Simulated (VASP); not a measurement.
# Ta16F in VASP: single point with PBE

Aim: the single point of Ta16F with PBE.

Everything below comes from runs of VASP 6.6.1. Logs are shortened: lines on timing, memory, paths and dates and some standing lists are left out, and cuts for length are marked.

### Step 1. The cell of the first run

The cell holds a slab with vacuum, 17 atoms: a = 6.638 Å, b = 6.638 Å, c = 20.300 Å, α = 90.00°, β = 90.00°, γ = 90.00°.

### Step 2. Single point, PBE

The input, INCAR:

```
SYSTEM = Ta16F
  ALGO = Normal
  DIPOL = 0.5 0.5 0.328
  EDIFF = 1E-6
  ENCUT = 520
  GGA = PE
  IDIPOL = 3
  ISIF = 2
  ISMEAR = 0
  LASPH = .True.
  LCHARG = .False.
  LDIPOL = .True.
  LREAL = Auto
  LWAVE = .False.
  NBANDS = 106
  NELM = 100
  PREC = Accurate
  SIGMA = 0.1
```

The input, KPOINTS:

```
k-points
0
Gamma
  4 4 1
  0 0 0
```

The input, POSCAR:

```
Ta16F
1.0
    6.6379342675      0.0000000000      0.0000000000
    0.0000000000      6.6379342675      0.0000000000
    0.0000000000      0.0000000000     20.2996559605
Ta F
16 1
Direct
    0.2500000000      0.2500000000      0.1970476745
    0.2500000000      0.7500000000      0.1970476745
    0.7500000000      0.2500000000      0.1970476745
    0.7500000000      0.7500000000      0.1970476745
    0.0000000000      0.0000000000      0.2787970189
    0.0000000000      0.5000000000      0.2787970189
    0.5000000000      0.0000000000      0.2787970189
    0.5000000000      0.5000000000      0.2787970189
    0.2500000000      0.2500000000      0.3599139072
    0.2500000000      0.7500000000      0.3599139072
    0.7500000000      0.2500000000      0.3599139072
    0.7500000000      0.7500000000      0.3599139072
    0.0000000000      0.0000000000      0.4334879358
    0.0000000000      0.5000000000      0.4334879358
    0.5000000000      0.0000000000      0.4334879358
    0.5000000000      0.5000000000      0.4334879358
    0.1250000000      0.2500000000      0.5007544614
```

Potentials or basis: VASP PAW PBE potentials, release 64 (Ta_pv, F).

Started as:

```console
> cat potpaw_PBE.64/Ta_pv/POTCAR potpaw_PBE.64/F/POTCAR > POTCAR
> mpirun -np 1 vasp_std > vasp.out
```

OUTCAR:

```text
SYSTEM = Ta16F
   EDIFF = 1E-6
   ENCUT = 520
   GGA = PE
   ISIF = 2
   ISMEAR = 0
   LASPH = .True.
   LREAL = Auto
   NELM = 100
   PREC = Accurate

 ion  position               nearest neighbor table
   1  0.250  0.250  0.197-   5 2.87   6 2.87   7 2.87   8 2.87   9 3.31   3 3.32   2 3.32   2 3.32
                             3 3.32
   2  0.250  0.750  0.197-   5 2.87   6 2.87   7 2.87   8 2.87  10 3.31   4 3.32   1 3.32   1 3.32
                             4 3.32
   3  0.750  0.250  0.197-   5 2.87   6 2.87   7 2.87   8 2.87  11 3.31   4 3.32   1 3.32   4 3.32
                             1 3.32
   4  0.750  0.750  0.197-   5 2.87   6 2.87   7 2.87   8 2.87  12 3.31   3 3.32   2 3.32   3 3.32
                             2 3.32
   5  0.000  0.000  0.279-   9 2.87  10 2.87  11 2.87  12 2.87   1 2.87   2 2.87   3 2.87   4 2.87
                            13 3.14   7 3.32   6 3.32   6 3.32   7 3.32
   6  0.000  0.500  0.279-   9 2.87  10 2.87  11 2.87  12 2.87   1 2.87   2 2.87   3 2.87   4 2.87
                            14 3.14   8 3.32   5 3.32   5 3.32   8 3.32
   7  0.500  0.000  0.279-   9 2.87  10 2.87  11 2.87  12 2.87   1 2.87   2 2.87   3 2.87   4 2.87
                            15 3.14   8 3.32   5 3.32   8 3.32   5 3.32
   8  0.500  0.500  0.279-   9 2.87  10 2.87  11 2.87  12 2.87   1 2.87   2 2.87   3 2.87   4 2.87
                            16 3.14   7 3.32   6 3.32   7 3.32   6 3.32
   9  0.250  0.250  0.360-  13 2.78  14 2.78  15 2.78  16 2.78   5 2.87   6 2.87   7 2.87   8 2.87
                             1 3.31  10 3.32  11 3.32  10 3.32  11 3.32
  10  0.250  0.750  0.360-  13 2.78  14 2.78  15 2.78  16 2.78   5 2.87   6 2.87   7 2.87   8 2.87
                             2 3.31   9 3.32  12 3.32   9 3.32  12 3.32
  11  0.750  0.250  0.360-  13 2.78  14 2.78  15 2.78  16 2.78   5 2.87   6 2.87   7 2.87   8 2.87
                             3 3.31   9 3.32  12 3.32  12 3.32   9 3.32
  12  0.750  0.750  0.360-  13 2.78  14 2.78  15 2.78  16 2.78   5 2.87   6 2.87   7 2.87   8 2.87
                             4 3.31  10 3.32  11 3.32  11 3.32  10 3.32
  13  0.000  0.000  0.433-  17 2.30  10 2.78  11 2.78  12 2.78   9 2.78   5 3.14  15 3.32  14 3.32
                            14 3.32  15 3.32
  14  0.000  0.500  0.433-  17 2.30  10 2.78  11 2.78  12 2.78   9 2.78   6 3.14  16 3.32  13 3.32
                            13 3.32  16 3.32
  15  0.500  0.000  0.433-   9 2.78  10 2.78  11 2.78  12 2.78   7 3.14  13 3.32  16 3.32  16 3.32
                            13 3.32
  16  0.500  0.500  0.433-   9 2.78  10 2.78  11 2.78  12 2.78   8 3.14  14 3.32  15 3.32  15 3.32
                            14 3.32
  17  0.125  0.250  0.501-  13 2.30  14 2.30

  LATTYP: Found a simple tetragonal cell.
 ALAT       =     6.6379342675
 C/A-ratio  =     3.0581284994

  Lattice vectors:

 A1 = (   6.6379342675,   0.0000000000,   0.0000000000)
 A2 = (   0.0000000000,   6.6379342675,   0.0000000000)
 A3 = (   0.0000000000,   0.0000000000,  20.2996559605)

Analysis of symmetry for initial positions (statically):
=====================================================================
 Subroutine PRICEL returns:
 Original cell was already a primitive cell.

 Routine SETGRP: Setting up the symmetry group for a
 simple tetragonal supercell.

 Subroutine GETGRP returns: Found  2 space group operations
 (whereof  1 operations were pure point group operations)
 out of a pool of 16 trial point group operations.

The static configuration has the point symmetry C_1 .
 The point group associated with its full space group is C_1h.

Analysis of symmetry for dynamics (positions and initial velocities):
=====================================================================
 Subroutine PRICEL returns:
 Original cell was already a primitive cell.

 Routine SETGRP: Setting up the symmetry group for a
 simple tetragonal supercell.

 Subroutine GETGRP returns: Found  2 space group operations
 (whereof  1 operations were pure point group operations)
 out of a pool of 16 trial point group operations.

The dynamic configuration has the point symmetry C_1 .
 The point group associated with its full space group is C_1h.

 Subroutine INISYM returns: Found  2 space group operations
 (whereof  1 operations are pure point group operations),
 and found     1 'primitive' translations

----------------------------------------------------------------------------------------

                                     Primitive cell

  volume of cell :     894.4469

  direct lattice vectors                    reciprocal lattice vectors
     6.637934268  0.000000000  0.000000000     0.150649277  0.000000000  0.000000000
     0.000000000  6.637934268  0.000000000     0.000000000  0.150649277  0.000000000
     0.000000000  0.000000000 20.299655961     0.000000000  0.000000000  0.049261919

  length of vectors
     6.637934268  6.637934268 20.299655961     0.150649277  0.150649277  0.049261919

  position of ions in fractional coordinates (direct lattice)
     0.250000000  0.250000000  0.197047674
     0.250000000  0.750000000  0.197047674
     0.750000000  0.250000000  0.197047674
     0.750000000  0.750000000  0.197047674
     0.000000000  0.000000000  0.278797019
     0.000000000  0.500000000  0.278797019
[... 9 lines left out ...]
     0.500000000  0.500000000  0.433487936
     0.125000000  0.250000000  0.500754461

  ion indices of the primitive-cell ions
   primitive index   ion index
                 1           1
                 2           2
                 3           3
                 4           4
                 5           5
                 6           6
[... 9 lines left out ...]
                16          16
                17          17

----------------------------------------------------------------------------------------

 KPOINTS: k-points

Automatic generation of k-mesh.
 Grid dimensions read from file:
 generate k-points for:    4    4    1

 Generating k-lattice:

  Cartesian coordinates                     Fractional coordinates (reciprocal lattice)
     0.037662319  0.000000000  0.000000000     0.250000000  0.000000000  0.000000000
     0.000000000  0.037662319  0.000000000     0.000000000  0.250000000  0.000000000
     0.000000000  0.000000000  0.049261919     0.000000000  0.000000000  1.000000000

  Length of vectors
     0.037662319  0.037662319  0.049261919

  Shift w.r.t. Gamma in fractional coordinates (k-lattice)
     0.000000000  0.000000000  0.000000000

 Subroutine IBZKPT returns following result:
 ===========================================

 Found      9 irreducible k-points:

 Following reciprocal coordinates:
            Coordinates               Weight
  0.000000  0.000000  0.000000      1.000000
  0.250000  0.000000  0.000000      2.000000
  0.000000  0.250000  0.000000      2.000000
  0.500000  0.000000  0.000000      1.000000
  0.000000  0.500000  0.000000      1.000000
  0.250000  0.250000  0.000000      4.000000
  0.500000  0.250000  0.000000      2.000000
 -0.250000  0.500000  0.000000      2.000000
  0.500000  0.500000  0.000000      1.000000
   k-points           NKPTS =      9   k-points in BZ     NKDIM =      9   number of bands    NBANDS=    106
   number of dos      NEDOS =    301   number of ions     NIONS =     17
   total plane-waves  NPLWV = 400000
   dimension x,y,z NGX =    50 NGY =   50 NGZ =  160
   dimension x,y,z NGXF=   100 NGYF=  100 NGZF=  320
   ions per type =              16   1
   NGX,Y,Z   is equivalent  to a cutoff of  12.52, 12.52, 13.10 a.u.
   NGXF,Y,Z  is equivalent  to a cutoff of  25.04, 25.04, 26.21 a.u.
 SYSTEM =  Ta16F
   PREC   = accura    normal or accurate (medium, high low for compatibility)
   ISTART =      0    job   : 0-new  1-cont  2-samecut
   ICHARG =      2    charge: 1-file 2-atom 10-const
   ISPIN  =      1    spin polarized calculation?
   LNONCOLLINEAR =      F non collinear calculations
   LSORBIT =      F    spin-orbit coupling
   LASPH  =      T    aspherical Exc in radial PAW
   ENCUT  =  520.0 eV  38.22 Ry    6.18 a.u.  12.34 12.34 37.74*2*pi/ulx,y,z
   NELM   =    100;   NELMIN=  2; NELMDL= -5     # of ELM steps
   EDIFF  = 0.1E-05   stopping-criterion for ELM
   LREAL  =      T    real-space projection
   EDIFFG = 0.1E-04   stopping-criterion for IOM
   NSW    =      0    number of steps for IOM
   IBRION =     -1    ionic relax: 0-MD 1-quasi-New 2-CG
   NFREE  =      0    steps in history (QN), initial steepest desc. (CG)
   ISIF   =      2    stress and relaxation
   ISYM   =      2    0-nonsym 1-usesym 2-fastsym
   POTIM  = 0.5000    time-step for ionic-motion
   TEBEG  =    0.0;   TEEND  =   0.0 temperature during run
   PSTRESS=    0.0 pullay stress
   NELECT =     183.0000    total number of electrons
   NUPDOWN=      -1.0000    fix difference up-down
   EMIN   =  10.00;   EMAX   =-10.00  energy-range for DOS
   EFERMI =   0.00;   METHOD = LEGACY
   ISMEAR =     0;   SIGMA  =   0.10  broadening in eV -4-tet -1-fermi 0-gaus
   EFERMI_NEDOS =   21; number of points for ismear=-14 and -15
   IALGO  =     38    algorithm
   IMIX   =      4    mixing-type and parameters
     AMIX     =   0.40;   BMIX     =  1.00
     AMIX_MAG =   1.60;   BMIX_MAG =  1.00
  volume/ion in A,a.u.               =      52.61       355.06
  Fermi-wavevector in a.u.,A,eV,Ry     =   0.964659  1.822941 12.661124  0.930566
  Thomas-Fermi vector in A             =   2.094309
   LORBIT       =      0    0 simple, 1 ext, 2 COOP (PROOUT), +10 PAW based schemes
   GGA     = PE    functional components
   LHFCALC =     F    Hartree Fock is set to
   AEXX    =    0.0000 exact exchange contribution
   IVDW    =     0    specifies the selected vdW correction
   LEPSILON=     F    determine dielectric tensor
   LRPA    =     F    only Hartree local field effects (RPA)
 non-spin polarized calculation
 Gauss-broadening in eV      SIGMA  =   0.10
  energy-cutoff  :      520.00
  volume of cell :      894.45
 maximum number of plane-waves:     24163
 NGX is ok and might be reduce to    50

 dipolmoment           0.000000      0.000000      0.000768 electrons x Angstroem

 number of electron     182.9999954 magnetization

 dipolmoment           0.000000      0.000000     -0.046424 electrons x Angstroem

 Free energy of the ion-electron system (eV)
  ---------------------------------------------------
  ext. energy  EPLUGINS =         0.00000000
  ---------------------------------------------------
  free energy    TOTEN  =      -179.64921722 eV

  energy without entropy =     -179.56039429  energy(sigma->0) =     -179.60480575

 E-fermi :  -0.4822     XC(G=0):  -5.3026

 val. band max:       -0.5208140657   @ k =   0.2500   0.2500   0.0000
 cond. band min:      -0.4796523925   @ k =   0.0000   0.0000   0.0000
 fundamental gap:      0.0411616732
 Fermi energy:        -0.4821568478

 k-point     1 :       0.0000    0.0000    0.0000
  band No.  band energies     occupation
      1     -35.5511      2.00000
      2     -35.5199      2.00000
      3     -35.5175      2.00000
      4     -35.5077      2.00000
      5     -35.5018      2.00000
      6     -35.4857      2.00000
[... 95 lines left out ...]
    102       0.4123      0.00000
    103       0.9240      0.00000

 k-point     2 :       0.2500    0.0000    0.0000
  band No.  band energies     occupation
      1     -35.5372      2.00000
      2     -35.5114      2.00000
      3     -35.5057      2.00000
      4     -35.4915      2.00000
      5     -35.4861      2.00000
      6     -35.4794      2.00000
[... 837 lines left out ...]
    102      -0.0302      0.00000
    103       0.0537      0.00000
 [bands above 103 left out]

------------------------ aborting loop because EDIFF is reached ----------------------------------------

 vacuum level on the upper side and lower side of the slab       (xc-potential included)        -0.212        -0.067

  FORCE on cell =-STRESS in cart. coord.  units (eV):
  Direction    XX          YY          ZZ          XY          YZ          ZX
  --------------------------------------------------------------------------------------
  -------------------------------------------------------------------------------------
  Total      -16.6369167    -20.2225272     -3.8694346      0.0000000      0.0000000     -1.3254955
  in kB      -29.8008638    -36.2235857     -6.9311217      0.0000000      0.0000000     -2.3742927
  external PRESSURE =     -24.3185238 kB  Pullay stress =       0.0000000 kB

 VOLUME and BASIS-vectors are now :
 -----------------------------------------------------------------------------
  energy-cutoff  :      520.00
  volume of cell :      894.45
      direct lattice vectors                 reciprocal lattice vectors
     6.637934268  0.000000000  0.000000000     0.150649277  0.000000000  0.000000000
     0.000000000  6.637934268  0.000000000     0.000000000  0.150649277  0.000000000
     0.000000000  0.000000000 20.299655961     0.000000000  0.000000000  0.049261919

 POSITION                                       TOTAL-FORCE (eV/Angst)
 -----------------------------------------------------------------------------------
      1.65948      1.65948      4.00000        -0.083613      0.000000      0.868038
      1.65948      4.97845      4.00000         0.070566      0.000000      0.781941
      4.97845      1.65948      4.00000         0.023007      0.000000      0.801927
      4.97845      4.97845      4.00000         0.025237      0.000000      0.812180
      0.00000      0.00000      5.65948         0.015372      0.048763     -0.928352
      0.00000      3.31897      5.65948         0.015372     -0.048763     -0.928352
[... 9 lines left out ...]
      3.31897      3.31897      8.79966         0.268398     -0.040168     -0.311098
      0.82974      1.65948     10.16514        -0.920772      0.000000      0.018904
 -----------------------------------------------------------------------------------
    total drift:                               -0.000877      0.000000      0.004257

  FREE ENERGIE OF THE ION-ELECTRON SYSTEM (eV)
  ---------------------------------------------------
  free  energy   TOTEN  =      -179.6492172210 eV

  energy  without entropy=     -179.5603942858  energy(sigma->0) =     -179.60480575

 vacuum level on the upper side and lower side of the slab         3.230         3.379
```

Wall time 78 min (1 thread of Intel Xeon 8259CL, shared host); peak memory 1.1 GiB.

Results:

| Property | Result |
| --- | --- |
| Free energy | -179.6492 eV |
| Largest force | 1.050 eV/Å |
| Band gap on the k mesh | zero (an odd number of electrons rules out a gap without spin polarisation) |

Forces on the atoms (eV/Å):
```
Ta  -0.084  0.000  0.868
Ta   0.071  0.000  0.782
Ta   0.023  0.000  0.802
Ta   0.025  0.000  0.812
Ta   0.015  0.049 -0.928
Ta   0.015 -0.049 -0.928
Ta   0.004  0.041 -0.722
Ta   0.004 -0.041 -0.722
Ta   0.376  0.000 -0.925
Ta  -0.109  0.000  0.044
Ta  -0.069  0.000 -0.190
Ta  -0.342  0.000  0.050
Ta   0.228  0.601  0.831
Ta   0.228 -0.601  0.831
Ta   0.268  0.040 -0.311
Ta   0.268 -0.040 -0.311
F   -0.921  0.000  0.019
```

Caveat: spin-orbit coupling is left out, which moves the levels of the heavy elements.

The gap in the log of VASP goes by the Fermi energy; the results here count the filled bands.